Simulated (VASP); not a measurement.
**DyMgF: relaxation of cell and atoms with PBE**

The system is DyMgF.

```
CELL_PARAMETERS angstrom
3.40734 0.00000 0.00000
-1.70367 2.95084 0.00000
0.00000 0.00000 6.28853
ATOMIC_POSITIONS crystal
Dy 0.00000 0.00000 0.28017
Mg 0.66667 0.33333 0.86797
F 0.66667 0.33333 0.53951
```

The cell was generated, and may not be a known phase.

- Program: VASP 6.6.1
- Task: relaxation of cell and atoms
- Functional: PBE
- Potentials or basis: VASP PAW PBE potentials, release 64 (Dy_3, Mg, F), 4f in core
- Cutoff: 600 eV
- k mesh: 12 × 12 × 6
- Occupations: gaussian, width 0.1 eV
- Spin: no spin polarisation
- Dipole correction: no
- Further INCAR settings: ALGO = Normal; EDIFF = 1e-07; IBRION = 2; EDIFFG = -0.01; NSW = 100; ISIF = 3

* Relaxed volume: 21.07 Å³/atom
* Relaxed cell: a = 3.415 Å, b = 3.415 Å, c = 6.257 Å, α = 90.00°, β = 90.00°, γ = 120.00°
* Space group after relaxing (to 0.1 Å): P3m1 (No. 156)
* Energy gained by relaxing: 0.7 meV/atom
* Ionic steps: 5
* Pressure after relaxing: 0.0 GPa
* Largest force after relaxing: 0.005 eV/Å
* Band gap on the k mesh: zero (bands 9 and 10 overlap by 0.18 eV)

Forces in eV/Å, atoms in the order of the input:
```
Dy   0.000  0.000 -0.005
Mg   0.000  0.000  0.004
F    0.000  0.000  0.001
```

Stress tensor (GPa, compression positive):
```
-0.04  0.00  0.00
 0.00 -0.04  0.00
 0.00  0.00  0.03
```

Step by step:
```tsv
step	energy change (eV)	largest force (eV/Å)	pressure (GPa)	volume (Å³)
1	0.0000	0.1353	-0.17	63.23
2	-0.0016	0.0635	0.06	63.03
3	-0.0018	0.0242	0.19	62.92
4	-0.0020	0.0064	0.05	63.13
5	-0.0020	0.0050	-0.02	63.20
```

Final structure:
```xyz
3
Lattice="3.4151 0.0000 0.0000 -1.7075 2.9575 0.0000 0.0000 0.0000 6.2572" Properties=species:S:1:pos:R:3 pbc="T T T"
Dy    0.0000    0.0000    1.7585
Mg    1.7075    0.9858    5.4180
F     1.7075    0.9858    3.3835
```

Levels at points of the mesh, in eV from the Fermi level:
```tsv
k point	band 6	band 7	band 8	band 9	band 10	band 11	band 12	band 13
(0.00, 0.00, 0.00)	-6.80	-6.80	-4.99	-1.31	1.50	2.16	2.16	3.39
(0.50, 0.00, 0.00)	-7.65	-6.94	-1.48	-1.11	-0.17	2.17	3.57	4.39
(0.00, 0.00, 0.50)	-6.80	-6.80	-4.18	-2.39	0.83	2.16	2.16	4.37
(0.50, 0.00, 0.50)	-7.63	-6.94	-1.44	-1.24	-0.02	2.82	3.19	3.61
```

It took 5.1 min on 1 thread of Intel(R) Xeon(R) Platinum 8488C (Sapphire Rapids), on a shared host, peak memory 0.31 GiB.

Caveat: spin-orbit coupling is left out, which moves the levels of the heavy elements; the 4f electrons are frozen in the core, so they carry no moment and show no levels; the run has no spin polarisation. Spin polarisation is off, so any magnetic state and its effect on volume and gap are missing.
